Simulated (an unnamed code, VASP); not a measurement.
CdH2O2 in VASP and in the unnamed code

File INCAR:

```
PREC = Accurate
ENCUT = 700
EDIFF = 1E-6
ISMEAR = 0
SIGMA = 0.05
LREAL = False
LASPH = True
NELM = 120
ALGO = Normal
ISIF = 2
LWAVE = False
LCHARG = True
GGA = PS
LELF = True
LVHAR = True
NBANDS = 25
GGA_COMPAT = False
```

KPOINTS

```
Automatic mesh
0
Gamma
  12 12 8
```

Contents of POSCAR:

```
CdH2O2
1.0
    3.5155259648      0.0000000000      0.0000000000
   -1.7577629824      3.0445347931      0.0000000000
    0.0000000000      0.0000000000      4.6429792900
Cd H O
1 2 2
Direct
    0.0000000000      0.0000000000      0.0000000000
    0.6666666667      0.3333333333      0.5509607200
    0.3333333333      0.6666666667      0.4490392800
    0.6666666667      0.3333333333      0.7593720000
    0.3333333333      0.6666666667      0.2406280000
```

Input for the unnamed code:

```yaml
crystal:
  lattice:
    - [3.5155259648, 0.0, 0.0]
    - [-1.7577629824, 3.0445347931, 0.0]
    - [0.0, 0.0, 4.64297929]
  atoms:
    - { symbol: Cd, position: [0.0, 0.0, 0.0] }
    - { symbol: H, position: [0.6666666667, 0.3333333333, 0.55096072] }
    - { symbol: H, position: [0.3333333333, 0.6666666667, 0.44903928] }
    - { symbol: O, position: [0.6666666667, 0.3333333333, 0.759372] }
    - { symbol: O, position: [0.3333333333, 0.6666666667, 0.240628] }
basis:
  ecutwfc: 420
kpoints:
  mp_grid: { grid: [12, 12, 8] }
hamiltonian:
  xc: pbesol
scf:
  occupations: { method: gaussian, width: 0.05 }
output:
  forces: true
  stress: true
  eigenvalues: true
```

Alike in both runs: task single point; functional PBEsol; k mesh 12 × 12 × 8; occupations gaussian, width 0.05 eV; no spin polarisation.

|  | VASP | unnamed code |
| --- | --- | --- |
| version | VASP 6.6.1 | unnamed code |
| potentials or method | VASP PAW PBE potentials, release 64 (Cd_sv_GW, H, O) | scalar-relativistic, plane waves, PAW |
| plane-wave cutoff (eV) | 700 | 420 |
| valence electrons in the cell | 34 | 34 |

```tsv
	VASP	unnamed code	unnamed code less VASP
gap on the k mesh at the Fermi level (eV)	1.62	1.62	+0.001
least direct gap on the mesh (eV)	1.96	1.96	0.000
pressure (GPa)	-0.6	-0.6	-0.01
traceless stress, the component that is largest in VASP (GPa)	2.47	1.88	-0.593
rms of the force components (eV/Å)	0.360	0.294	-0.0661
```

VASP's potentials were made for PBE, not for PBEsol. Atom by atom the forces differ by 0.067 eV/Å (rms over components).
